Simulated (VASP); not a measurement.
# SiC in VASP: relaxation of the atoms with PBE

Aim: the relaxation of the atoms of SiC with PBE.

Program: VASP 6.6.1. These are calculated values, not measurements. Logs are shortened: lines on timing, memory, paths and dates and some standing lists are left out, and cuts for length are marked.

## (1) The cell of the first run

The cell holds a slab with vacuum, 16 atoms: a = 3.094 Å, b = 3.094 Å, c = 35.354 Å, α = 90.00°, β = 90.00°, γ = 120.00°.

## (2) Relaxation of the atoms, PBE

INCAR

```
SYSTEM = SiC
PREC = Accurate
ENCUT = 520
EDIFF = 1E-6
ISMEAR = 0
SIGMA = 0.05
LREAL = Auto
LASPH = .TRUE.
NELM = 80
ALGO = Normal
ISIF = 2
LWAVE = .FALSE.
LCHARG = .FALSE.
LDIPOL = .TRUE.
IDIPOL = 3
DIPOL = 0.5 0.5 0.500
GGA = PE
IBRION = 2
NSW = 90
EDIFFG = -0.03
```

KPOINTS

```
Automatic mesh
0
G
  9 9 1
  0 0 0
```

POSCAR

```
SiC
1.0
    3.0941201805      0.0000000000      0.0000000000
   -1.5470600902      2.6795866786      0.0000000000
    0.0000000000      0.0000000000     35.3539904611
Si C
8 8
Selective dynamics
Direct
    0.3333333333      0.6666666667      0.2404254764  F F F
    0.0000000000      0.0000000000      0.3120693168  F F F
    0.6666666667      0.3333333333      0.3836814295  F F F
    0.0000000000      0.0000000000      0.4553252699  F F F
    0.3333333333      0.6666666667      0.5269373827  T T T
    0.0000000000      0.0000000000      0.5985812231  T T T
    0.6666666667      0.3333333333      0.6701933358  T T T
    0.0000000000      0.0000000000      0.7418371762  T T T
    0.0000000000      0.0000000000      0.2583621595  F F F
    0.6666666667      0.3333333333      0.3298066642  F F F
    0.0000000000      0.0000000000      0.4016181126  F F F
    0.3333333333      0.6666666667      0.4730626173  F F F
    0.0000000000      0.0000000000      0.5448740658  T T T
    0.6666666667      0.3333333333      0.6163185705  T T T
    0.0000000000      0.0000000000      0.6881300189  T T T
    0.3333333333      0.6666666667      0.7595745236  T T T
```

Potentials or basis: VASP PAW PBE potentials, release 64 (Si, C).

Command:

```sh
cat potpaw_PBE.64/Si/POTCAR potpaw_PBE.64/C/POTCAR > POTCAR
mpirun -np 1 vasp_std > vasp.out
```

OUTCAR:

```text
SYSTEM = SiC
   PREC = Accurate
   ENCUT = 520
   EDIFF = 1E-6
   ISMEAR = 0
   LREAL = Auto
   LASPH = .TRUE.
   NELM = 80
   ISIF = 2
   GGA = PE
   IBRION = 2
   NSW = 90
   EDIFFG = -0.03

 ion  position               nearest neighbor table
   1  0.333  0.667  0.240-   9 1.90   9 1.90   9 1.90   2 3.10   2 3.10   2 3.10
   2  0.000  0.000  0.312-  10 1.89  10 1.89  10 1.89   9 1.90   3 3.10   3 3.10   3 3.10   1 3.10
                             1 3.10   1 3.10
   3  0.667  0.333  0.384-  11 1.90  11 1.90  11 1.90  10 1.90   2 3.10   2 3.10   2 3.10   4 3.10
                             4 3.10   4 3.10
   4  0.000  0.000  0.455-  12 1.89  12 1.89  12 1.89  11 1.90   5 3.10   5 3.10   5 3.10   3 3.10
                             3 3.10   3 3.10
   5  0.333  0.667  0.527-  13 1.90  13 1.90  13 1.90  12 1.90   4 3.10   4 3.10   4 3.10   6 3.10
                             6 3.10   6 3.10
   6  0.000  0.000  0.599-  14 1.89  14 1.89  14 1.89  13 1.90   7 3.10   7 3.10   7 3.10   5 3.10
                             5 3.10   5 3.10
   7  0.667  0.333  0.670-  15 1.90  15 1.90  15 1.90  14 1.90   6 3.10   6 3.10   6 3.10   8 3.10
                             8 3.10   8 3.10
   8  0.000  0.000  0.742-  16 1.89  16 1.89  16 1.89  15 1.90   7 3.10   7 3.10   7 3.10
   9  0.000  0.000  0.258-   1 1.90   1 1.90   1 1.90   2 1.90
  10  0.667  0.333  0.330-   2 1.89   2 1.89   2 1.89   3 1.90
  11  0.000  0.000  0.402-   3 1.90   3 1.90   3 1.90   4 1.90
  12  0.333  0.667  0.473-   4 1.89   4 1.89   4 1.89   5 1.90
  13  0.000  0.000  0.545-   5 1.90   5 1.90   5 1.90   6 1.90
  14  0.667  0.333  0.616-   6 1.89   6 1.89   6 1.89   7 1.90
  15  0.000  0.000  0.688-   7 1.90   7 1.90   7 1.90   8 1.90
  16  0.333  0.667  0.760-   8 1.89   8 1.89   8 1.89

  LATTYP: Found a hexagonal cell.
 ALAT       =     3.0941201805
 C/A-ratio  =    11.4261852800

  Lattice vectors:

 A1 = (   3.0941201805,   0.0000000000,   0.0000000000)
 A2 = (  -1.5470600902,   2.6795866786,   0.0000000000)
 A3 = (   0.0000000000,   0.0000000000,  35.3539904611)

Analysis of symmetry for initial positions (statically):
=====================================================================
 Subroutine PRICEL returns:
 Original cell was already a primitive cell.

 Routine SETGRP: Setting up the symmetry group for a
 hexagonal supercell.

 Subroutine GETGRP returns: Found  6 space group operations
 (whereof  6 operations were pure point group operations)
 out of a pool of 24 trial point group operations.

The static configuration has the point symmetry C_3v.

Analysis of symmetry for dynamics (positions and initial velocities):
=====================================================================
 Subroutine PRICEL returns:
 Original cell was already a primitive cell.

 Routine SETGRP: Setting up the symmetry group for a
 hexagonal supercell.

 Subroutine GETGRP returns: Found  6 space group operations
 (whereof  6 operations were pure point group operations)
 out of a pool of 24 trial point group operations.

The dynamic configuration has the point symmetry C_3v.

Analysis of constrained symmetry for selective dynamics:
=====================================================================
 Subroutine PRICEL returns:
 Original cell was already a primitive cell.

 Routine SETGRP: Setting up the symmetry group for a
 hexagonal supercell.

 Subroutine GETGRP returns: Found  6 space group operations
 (whereof  6 operations were pure point group operations)
 out of a pool of 24 trial point group operations.

The constrained configuration has the point symmetry C_3v.

 Subroutine INISYM returns: Found  6 space group operations
 (whereof  6 operations are pure point group operations),
 and found     1 'primitive' translations

----------------------------------------------------------------------------------------

                                     Primitive cell

  volume of cell :     293.1186

  direct lattice vectors                    reciprocal lattice vectors
     3.094120181  0.000000000  0.000000000     0.323193652  0.186595942  0.000000000
    -1.547060090  2.679586679  0.000000000     0.000000000  0.373191884  0.000000000
     0.000000000  0.000000000 35.353990461     0.000000000  0.000000000  0.028285350

[... 87 lines left out ...]
   NGXF,Y,Z  is equivalent  to a cutoff of  25.79, 25.79, 25.39 a.u.
 SYSTEM =  SiC
   PREC   = accura    normal or accurate (medium, high low for compatibility)
   ISTART =      0    job   : 0-new  1-cont  2-samecut
   ICHARG =      2    charge: 1-file 2-atom 10-const
   ISPIN  =      1    spin polarized calculation?
   LNONCOLLINEAR =      F non collinear calculations
   LSORBIT =      F    spin-orbit coupling
   LASPH  =      T    aspherical Exc in radial PAW
   ENCUT  =  520.0 eV  38.22 Ry    6.18 a.u.   5.75  5.75 65.73*2*pi/ulx,y,z
   NELM   =     80;   NELMIN=  2; NELMDL= -5     # of ELM steps
   EDIFF  = 0.1E-05   stopping-criterion for ELM
   LREAL  =      T    real-space projection
   EDIFFG = -.3E-01   stopping-criterion for IOM
   NSW    =     90    number of steps for IOM
   IBRION =      2    ionic relax: 0-MD 1-quasi-New 2-CG
   NFREE  =      1    steps in history (QN), initial steepest desc. (CG)
   ISIF   =      2    stress and relaxation
   ISYM   =      2    0-nonsym 1-usesym 2-fastsym
   POTIM  = 0.5000    time-step for ionic-motion
   TEBEG  =    0.0;   TEEND  =   0.0 temperature during run
   PSTRESS=    0.0 pullay stress
   NELECT =      64.0000    total number of electrons
   NUPDOWN=      -1.0000    fix difference up-down
   EMIN   =  10.00;   EMAX   =-10.00  energy-range for DOS
   EFERMI =   0.00;   METHOD = LEGACY
   ISMEAR =     0;   SIGMA  =   0.05  broadening in eV -4-tet -1-fermi 0-gaus
   EFERMI_NEDOS =   21; number of points for ismear=-14 and -15
   IALGO  =     38    algorithm
   IMIX   =      4    mixing-type and parameters
     AMIX     =   0.40;   BMIX     =  1.00
     AMIX_MAG =   1.60;   BMIX_MAG =  1.00
  volume/ion in A,a.u.               =      18.32       123.63
  Fermi-wavevector in a.u.,A,eV,Ry     =   0.985796  1.862884 13.222054  0.971794
  Thomas-Fermi vector in A             =   2.117129
   LORBIT       =      0    0 simple, 1 ext, 2 COOP (PROOUT), +10 PAW based schemes
   GGA     = PE    functional components
   LHFCALC =     F    Hartree Fock is set to
   AEXX    =    0.0000 exact exchange contribution
   IVDW    =     0    specifies the selected vdW correction
   LEPSILON=     F    determine dielectric tensor
   LRPA    =     F    only Hartree local field effects (RPA)
 conjugate gradient relaxation of ions
 non-spin polarized calculation
 Gauss-broadening in eV      SIGMA  =   0.05
  energy-cutoff  :      520.00
  volume of cell :      293.12
 maximum number of plane-waves:      7924
 NGX is ok and might be reduce to    24

--------------------------------------- Ionic step        1  -------------------------------------------

 number of electron      64.0000002 magnetization

 Free energy of the ion-electron system (eV)
  ---------------------------------------------------
  ext. energy  EPLUGINS =         0.00000000
  ---------------------------------------------------
  free energy    TOTEN  =      -116.23768589 eV

  energy without entropy =     -116.22491626  energy(sigma->0) =     -116.23130108

------------------------ aborting loop EDIFF was not reached (unconverged)  ----------------------------

  FORCE on cell =-STRESS in cart. coord.  units (eV):
  Direction    XX          YY          ZZ          XY          YZ          ZX
  --------------------------------------------------------------------------------------
  -------------------------------------------------------------------------------------
  Total        3.8035988      3.8035988     -4.4936487      0.0000000      0.0000000     -0.0000000
  in kB       20.7903527     20.7903527    -24.5621438      0.0000000      0.0000000     -0.0000000
  external PRESSURE =       5.6728538 kB  Pullay stress =       0.0000000 kB
[... 31 lines left out ...]
  FREE ENERGIE OF THE ION-ELECTRON SYSTEM (eV)
  ---------------------------------------------------
  free  energy   TOTEN  =      -116.2376858941 eV

  energy  without entropy=     -116.2249162606  energy(sigma->0) =     -116.23130108

 dipolmoment           0.000000      0.000000     -0.301718 electrons x Angstroem

--------------------------------------- Ionic step        2  -------------------------------------------

 number of electron      64.0000001 magnetization

------------------------ aborting loop because EDIFF is reached ----------------------------------------
[... 89 lines left out ...]
  FREE ENERGIE OF THE ION-ELECTRON SYSTEM (eV)
  ---------------------------------------------------
  free  energy   TOTEN  =      -116.4504278543 eV

  energy  without entropy=     -116.4272469744  energy(sigma->0) =     -116.43883741

[... ionic steps 4 to 10 ...]

--------------------------------------- Ionic step       11  -------------------------------------------

 number of electron      64.0000001 magnetization

------------------------ aborting loop because EDIFF is reached ----------------------------------------
[... 95 lines left out ...]
--------------------------------------- Ionic step       13  -------------------------------------------

 number of electron      64.0000001 magnetization

 dipolmoment           0.000000      0.000000      0.063663 electrons x Angstroem

 Free energy of the ion-electron system (eV)
  ---------------------------------------------------
  ext. energy  EPLUGINS =         0.00000000
  ---------------------------------------------------
  free energy    TOTEN  =      -116.46727889 eV

  energy without entropy =     -116.44525552  energy(sigma->0) =     -116.45626720

 E-fermi :   2.9280     XC(G=0):  -6.9470

 val. band max:        2.9260820550   @ k =   0.3333   0.1111   0.0000
 cond. band min:       2.9325166478   @ k =   0.2222   0.0000   0.0000
 fundamental gap:      0.0064345928
 Fermi energy:         2.9280319043

 k-point     1 :       0.0000    0.0000    0.0000
  band No.  band energies     occupation
      1     -13.3177      2.00000
      2     -12.9448      2.00000
      3     -12.5995      2.00000
      4     -12.1527      2.00000
      5     -11.5767      2.00000
      6     -10.9658      2.00000
[... 517 lines left out ...]
     40       8.2363      0.00000
     41       8.4832      0.00000

------------------------ aborting loop because EDIFF is reached ----------------------------------------

 vacuum level on the upper side and lower side of the slab       (xc-potential included)         0.674        -0.700

  FORCE on cell =-STRESS in cart. coord.  units (eV):
  Direction    XX          YY          ZZ          XY          YZ          ZX
  --------------------------------------------------------------------------------------
  -------------------------------------------------------------------------------------
  Total        2.0697003      2.0697003     -0.9002441      0.0000000     -0.0000000     -0.0000000
  in kB       11.3129175     11.3129175     -4.9207061      0.0000000     -0.0000000     -0.0000000
  external PRESSURE =       5.9017096 kB  Pullay stress =       0.0000000 kB
[... 31 lines left out ...]
  FREE ENERGIE OF THE ION-ELECTRON SYSTEM (eV)
  ---------------------------------------------------
  free  energy   TOTEN  =      -116.4672788939 eV

  energy  without entropy=     -116.4452555151  energy(sigma->0) =     -116.45626720

 reached required accuracy - stopping structural energy minimisation

 vacuum level on the upper side and lower side of the slab         8.515         7.117
```

It took 36 min on 1 thread of Intel Xeon Platinum 8488C (Sapphire Rapids), shared host; peak memory 0.46 GiB.

Results:

```yaml
Free_energy: -116.4673 eV
Energy_gained_by_relaxing: 14.3 meV/atom
Ionic_steps: 13
Band_gap_on_the_k_mesh: zero (bands 32 and 33 overlap by 0.18 eV)
```

Step by step:
```csv
step,energy change (eV),largest force on free atoms (eV/Å),pressure (GPa)
1,0.0000,2.5358,0.57
2,-0.2122,0.3886,0.41
3,-0.2127,0.3545,0.42
4,-0.2224,0.1912,0.46
5,-0.2226,0.2406,0.47
6,-0.2275,0.1251,0.52
7,-0.2275,0.1253,0.52
8,-0.2288,0.0544,0.55
9,-0.2289,0.0815,0.56
10,-0.2289,0.0931,0.56
11,-0.2294,0.0415,0.57
12,-0.2294,0.0454,0.57
13,-0.2296,0.0191,0.59
```

Final structure:
```
Si C
1.0
     3.09412    0.00000    0.00000
    -1.54706    2.67959    0.00000
     0.00000    0.00000   35.35399
Si C
8 8
Direct
  0.33333 0.66667 0.24043
  0.00000 0.00000 0.31207
  0.66667 0.33333 0.38368
  0.00000 0.00000 0.45533
  0.33333 0.66667 0.52725
  0.00000 0.00000 0.59912
  0.66667 0.33333 0.67103
  0.00000 0.00000 0.74455
  0.00000 0.00000 0.25836
  0.66667 0.33333 0.32981
  0.00000 0.00000 0.40162
  0.33333 0.66667 0.47306
  0.00000 0.00000 0.54506
  0.66667 0.33333 0.61660
  0.00000 0.00000 0.68785
  0.33333 0.66667 0.75478
```

Levels at points of the mesh, in eV from the Fermi level:
| k point | band 28 | band 29 | band 30 | band 31 | band 32 | band 33 | band 34 | band 35 | band 36 | band 37 |
| --- | --- | --- | --- | --- | --- | --- | --- | --- | --- | --- |
| (0.00, 0.00, 0.00) | -0.93 | -0.93 | -0.64 | -0.64 | -0.17 | 0.04 | 4.01 | 4.08 | 4.40 | 4.68 |
